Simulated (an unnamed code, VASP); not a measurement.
Given: the input of a run of VASP 6.6.1 on Pb.

The input POSCAR:

```
Pb
1.0
    3.0982024693     -1.7846486746      0.0000000000
    3.0982024693      1.7846486746      0.0000000000
   -2.1569528306      0.0000000000      6.2147694303
Pb
2
Direct
    0.9085084100      0.9085084100      0.7262922000
    0.0914915900      0.0914915900      0.2737078000
```

File INCAR.step1:

```
SYSTEM = Pb
PREC = Accurate
ENCUT = 520
EDIFF = 1E-5
ISMEAR = -1
SIGMA = 0.05
LREAL = .FALSE.
LASPH = .TRUE.
NELM = 100
ALGO = Normal
ISIF = 2
LWAVE = .TRUE.
LCHARG = .FALSE.
NBANDS = 21
GGA = PE
KPAR = 4
```

INCAR.step2

```
SYSTEM = Pb
PREC = Accurate
ENCUT = 520
EDIFF = 1E-7
ISMEAR = -1
SIGMA = 0.05
LREAL = .FALSE.
LASPH = .TRUE.
NELM = 100
ALGO = Normal
ISIF = 2
LWAVE = .FALSE.
LCHARG = .FALSE.
GGA = PE
LHFCALC = .TRUE.
HFSCREEN = 0.2079
PRECFOCK = Normal
NBANDS = 21
ISTART = 1
KPAR = 4
```

File KPOINTS:

```
regular mesh
0
G
  6 6 4
  0 0 0
```

Potentials or basis: VASP PAW PBE potentials, release 64 (Pb_d).

The run is started by

```sh
$ cat potpaw_PBE.64/Pb_d/POTCAR > POTCAR
$ cp INCAR.step1 INCAR
$ mpirun -np 4 vasp_std > vasp.out
$ cp INCAR.step2 INCAR
$ mpirun -np 4 vasp_std > vasp.out
```

Q: Translate it to the unnamed code. Potentials there: unnamed-code PAW.

A: As run (the cutoff follows the program's own potentials):

input

```
crystal:
  lattice:
    - [3.0982024693, -1.7846486746, 0.0]
    - [3.0982024693, 1.7846486746, 0.0]
    - [-2.1569528306, 0.0, 6.2147694303]
  atoms:
    - { symbol: Pb, position: [0.90850841, 0.90850841, 0.7262922] }
    - { symbol: Pb, position: [0.09149159, 0.09149159, 0.2737078] }
hamiltonian:
  xc: hse06
  pseudopotentials: { kind: paw }
kpoints:
  mp_grid: { grid: [6, 6, 4] }
scf:
  occupations: { method: fermi_dirac, width: 0.05 }
output:
  forces: true
  stress: true
  eigenvalues: true
```

Both were run:

|  | VASP | unnamed code | unnamed code less VASP |
| --- | --- | --- | --- |
| gap on the k mesh at the Fermi level (eV) | none | none | - |
| pressure (GPa) | -2.1 | -2.0 | +0.03 |
| traceless stress, the component that is largest in VASP (GPa) | 1.62 | 1.62 | +0.002 |
| rms of the force components (eV/Å) | 0.020 | 0.019 | -0.0017 |

Atom by atom the forces differ by 0.002 eV/Å (rms over components). A gap of «none» marks a metal or a gap that the smearing closes. The functional is the same, so the differences come from potentials, cutoffs and numerics.

Neither program's run includes spin-orbit coupling.

Cost of the runs:

- unnamed code: 46 s of wall time on 1 NVIDIA H100 GPU, with 2 threads of an AMD EPYC 7R13 (Zen 3).

Each run was timed once on a shared host, so it is rough. A time includes anything else that the run computed. The unnamed code was a development build. These times show the scale of the cost.
